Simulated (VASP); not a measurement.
## Pb: single point with PBE

Pb:

```
CELL_PARAMETERS angstrom
0.00000 2.54863 2.54863
2.54863 0.00000 2.54863
2.54863 2.54863 0.00000
ATOMIC_POSITIONS crystal
Pb 0.00000 0.00000 0.00000
```

```yaml
Program: VASP 6.6.1
Task: single point
Functional: PBE
Potentials_or_basis: VASP PAW PBE potentials, release 64 (Pb_d)
Cutoff: 500 eV
k_mesh: 16 × 16 × 16
Occupations: gaussian, width 0.05 eV
Spin: no spin polarisation
Dipole_correction: no
Further_INCAR_settings: ALGO = Normal; EDIFF = 1e-06; NBANDS = 13
```

* Pressure: -1.4 GPa
* Band gap on the k mesh: zero (bands 7 and 8 overlap by 8.24 eV)

Levels at points of the mesh, in eV from the Fermi level:
| k point | band 4 | band 5 | band 6 | band 7 | band 8 | band 9 | band 10 | band 11 |
| --- | --- | --- | --- | --- | --- | --- | --- | --- |
| (0.00, 0.00, 0.00) | -17.00 | -17.00 | -11.27 | 6.66 | 6.66 | 6.66 | 9.61 | 10.16 |
| (0.50, 0.00, 0.00) | -16.90 | -16.90 | -8.14 | -3.87 | 5.02 | 5.02 | 8.64 | 9.09 |
| (0.50, 0.50, 0.00) | -16.87 | -16.87 | -6.93 | -3.02 | 1.87 | 1.87 | 5.05 | 6.31 |

Run time: 33 s on 1 thread of Intel Xeon 8481C (shared host), peak memory 0.2 GiB.

Caveat: spin-orbit coupling is left out, which moves the levels of the heavy elements.
